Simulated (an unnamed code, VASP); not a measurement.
Ga16AsN15 in VASP and in the unnamed code

```
Ga N As
1.0
     6.43724    0.00000    0.00000
    -3.21862    5.57482    0.00000
     0.00000    0.00000   10.48707
Ga N As
16 15 1
Direct
  0.33124 0.16273 0.24938
  0.14961 0.30145 0.51096
  0.33925 0.16717 0.75353
  0.16327 0.32839 0.99358
  0.33451 0.66400 0.21344
  0.14853 0.85023 0.51117
  0.33394 0.66465 0.74753
  0.16283 0.83589 0.99386
  0.83530 0.16354 0.24908
  0.66577 0.33320 0.49853
  0.83180 0.16710 0.75381
  0.66563 0.33346 0.00392
  0.83562 0.66762 0.24925
  0.69835 0.84988 0.51134
  0.83185 0.65967 0.75356
  0.67004 0.83568 0.99339
  0.33238 0.16708 0.43866
  0.16250 0.32184 0.17874
  0.33787 0.16923 0.93834
  0.16386 0.32488 0.69668
  0.16299 0.83584 0.17944
  0.33222 0.66656 0.93723
  0.16438 0.83492 0.69638
  0.83307 0.16642 0.43846
  0.66736 0.33205 0.19166
  0.83021 0.16903 0.93850
  0.66741 0.33160 0.68740
  0.83211 0.66684 0.43866
  0.67742 0.83693 0.17871
  0.82980 0.66137 0.93837
  0.67386 0.83489 0.69684
  0.33242 0.66784 0.42913
```

Alike in both runs: task single point; functional PBE; k mesh 1 × 1 × 1; occupations fermi-dirac, width 0.01 eV; no spin polarisation.

|  | VASP | unnamed code |
| --- | --- | --- |
| version | VASP 6.6.1 | unnamed code |
| potentials or method | VASP PAW PBE potentials, release 64 (Ga_d, N, As), cutoff 520 eV | plane-wave PAW DFT |
| valence electrons in the cell | 288 | 298 |

```csv
,VASP,unnamed code,unnamed code less VASP
gap on the k mesh at the Fermi level (eV),0.58,0.59,+0.008
rms of the force components (eV/Å),0.150,0.150,0.0000
```

VASP's potentials hold 288 valence electrons a cell and the unnamed code's 298, so a difference there can come from the potentials and not from the codes.

Time and hardware:

|  | VASP | unnamed code |
| --- | --- | --- |
| wall time | not given | 12 s |
| run on | 1 core | 2 threads |
| processor | Intel Xeon 8259CL | AMD EPYC 7R13 (Zen 3) |
| GPUs | none | 1 NVIDIA H100 GPU |
| launch command | `mpirun -np 1 vasp_gam > vasp.out` | not recorded |

Each time is that of a single run on a host shared with other jobs, which can slow it. A run may also have computed things that aren't shown. The unnamed code was a development build. These times show the scale of the cost.
